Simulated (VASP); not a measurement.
**ZnInGaO4: single point with RPBE**

Crystal: ZnInGaO4.

```
Zn In Ga O
1.0
     1.68033    0.97014    8.71341
    -1.68033    0.97014    8.71341
     0.00000   -1.94027    8.71341
Zn In Ga O
1 1 1 4
Direct
  0.21838 0.21838 0.21838
  0.00277 0.00277 0.00277
  0.78703 0.78703 0.78703
  0.29514 0.29514 0.29514
  0.71136 0.71136 0.71136
  0.12172 0.12172 0.12172
  0.86360 0.86360 0.86360
```

```yaml
Program: VASP 6.6.1
Task: single point
Functional: RPBE
Potentials_or_basis: VASP PAW PBE potentials, release 64 (Zn, In_d, Ga_d, O)
Cutoff: 600 eV
k_mesh: 6 × 6 × 6
Occupations: gaussian, width 0.1 eV
Spin: no spin polarisation
```

The pressure is 4.1 GPa. The largest force is 0.099 eV/Å. The band gap on the k mesh is 1.14 eV.

Forces in eV/Å, atoms in the order of the input:
```
Zn   0.000  0.000  0.037
In   0.000  0.000  0.044
Ga   0.000  0.000  0.023
O    0.000  0.000  0.018
O    0.000  0.000 -0.032
O    0.000  0.000 -0.099
O    0.000  0.000  0.008
```

Levels at points of the mesh, in eV from the valence-band top:
```
           k point  band 29  band 30  band 31  band 32  band 33  band 34
(0.00, 0.00, 0.00)    -0.53     0.00     0.00     1.14     4.26     4.94
(0.50, 0.00, 0.00)    -1.07    -0.53    -0.27     5.19     5.81     6.57
(0.50, 0.50, 0.00)    -1.08    -0.78    -0.46     5.28     5.67     6.59
(0.50, 0.50, 0.50)    -0.81     0.00     0.00     2.51     2.88     5.21
```

It took 28 min on 1 thread of Oxide Virtual Turin-like Processor, on a shared host, peak memory 0.78 GiB.

Caveat: the cell stands under pressure; the PAW data sets were made with another functional, which shifts forces and pressure a little; spin-orbit coupling is left out, which moves the levels of the heavy elements. A k mesh can miss the band edges.
